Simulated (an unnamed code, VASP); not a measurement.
One calculation of Na2Nb2O, two programs

```
Na Nb O
1.0
    -2.05822    2.05822    4.79212
     2.05822   -2.05822    4.79212
     2.05822    2.05822   -4.79212
Na Nb O
2 2 1
Direct
  0.37100 0.37100 0.00000
  0.62900 0.62900 0.00000
  0.75000 0.25000 0.50000
  0.25000 0.75000 0.50000
  0.00000 0.00000 0.00000
```

Change from the starting cell: species swapped into the YGe2Ru2 type (I4/mmm, No. 139).

Alike in both runs: task relaxation of cell and atoms; functional PBE; k mesh 6 × 6 × 6; occupations gaussian, width 0.1 eV; no spin polarisation.

|  | VASP | unnamed code |
| --- | --- | --- |
| version | VASP 6.6.1 | unnamed code |
| potentials or method | VASP PAW PBE potentials, release 64 (Na_pv, Nb_sv, O), cutoff 600 eV | scalar-relativistic, plane waves, PAW |
| valence electrons in the cell | 46 | 50 |

|  | VASP | unnamed code | unnamed code less VASP |
| --- | --- | --- | --- |
| gap on the k mesh at the Fermi level, each at its own relaxed structure (eV) | none | none | - |
| relaxed volume (Å³/atom) | 19.35 | 22.53 | +3.177 |
| relaxed cell length with the largest relative difference (Å) | 8.039 | 9.397 | +1.3580 |

A gap of «none» marks a metal or a gap that the smearing closes. One of these differences is far larger than is usual between the two programs; its cause wasn't traced. VASP's potentials hold 46 valence electrons a cell and the unnamed code's 50, so a difference there can come from the potentials and not from the codes.

Noted on VASP's run: the volume moved by over 15 %.

Time and hardware:

- unnamed code: 263 s of wall time on 1 thread of an Intel Xeon at 2.5 GHz (Skylake/Cascade Lake), started by `dft run input.yaml --threads 1 --pin off --max-ram 2560MiB --backend cpu --events-out ev --progress --plain --runs-dir out`.

Each time is that of a single run on a host shared with other jobs, which can slow it. The unnamed code's time covers its whole relaxation, of 23 steps. The unnamed code was a development build.
